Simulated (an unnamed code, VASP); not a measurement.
## Rh in VASP and in the unnamed code

INCAR

```
ALGO = Normal
EDIFF = 1E-6
ENCUT = 500
GGA = PE
GGA_COMPAT = False
ISIF = 2
ISMEAR = 0
LASPH = True
LCHARG = False
LREAL = False
LWAVE = False
NBANDS = 22
NELM = 120
PREC = Accurate
SIGMA = 0.15
```

Contents of KPOINTS:

```
k-points
0
Gamma
  30 30 16
```

The input POSCAR:

```
Rh
1.0
    2.7621196406      0.0000000000      0.0000000000
   -1.3810598203      2.3920657771      0.0000000000
    0.0000000000      0.0000000000      4.2671198402
Rh
2
Direct
    0.6666666667      0.3333333333      0.7500000000
    0.3333333333      0.6666666667      0.2500000000
```

Input for the unnamed code:

```yaml
crystal:
  lattice:
    - [2.7621196406, 0.0, 0.0]
    - [-1.3810598203, 2.3920657771, 0.0]
    - [0.0, 0.0, 4.2671198402]
  atoms:
    - { symbol: Rh, position: [0.6666666667, 0.3333333333, 0.75] }
    - { symbol: Rh, position: [0.3333333333, 0.6666666667, 0.25] }
basis:
  ecutwfc: 420
kpoints:
  mp_grid: { grid: [30, 30, 16] }
hamiltonian:
  xc: pbe
scf:
  occupations: { method: gaussian, width: 0.15 }
output:
  forces: true
  stress: true
  eigenvalues: true
```

Alike in both runs: task single point; functional PBE; k mesh 30 × 30 × 16; occupations gaussian, width 0.15 eV; no spin polarisation.

|  | VASP | unnamed code |
| --- | --- | --- |
| version | VASP 6.6.1 | unnamed code |
| potentials or method | VASP PAW PBE potentials, release 64 (Rh_pv) | scalar-relativistic, plane waves, PAW |
| plane-wave cutoff (eV) | 500 | 420 |
| valence electrons in the cell | 30 | 34 |

VASP gave:

```
gap on the k mesh at the Fermi level (eV)                     : none
pressure (GPa)                                                : 0.9
traceless stress, the component that is largest in VASP (GPa) : 7.11
```

Question: Estimate the unnamed code's values.

Answer: gap on the k mesh at the Fermi level (eV): none; pressure (GPa): 0.9; traceless stress, the component that is largest in VASP (GPa): 7.08.

A gap of «none» marks a metal or a gap that the smearing closes. The functional is the same, so the differences come from potentials, cutoffs and numerics. VASP's potentials hold 30 valence electrons a cell and the unnamed code's 34, so a difference there can come from the potentials and not from the codes.

Cost of the runs:

- unnamed code: 12 s of wall time on 1 thread of an Intel Xeon Gold 6455B (Sapphire Rapids), started by `dft run input.yaml --threads 1 --pin off --max-ram 2560MiB --backend cpu --events-out ev --progress --plain --runs-dir out`.

Each time is that of a single run on a shared host, so it is rough. A time includes anything else that the run computed. The unnamed code was a development build. These times show the scale of the cost.
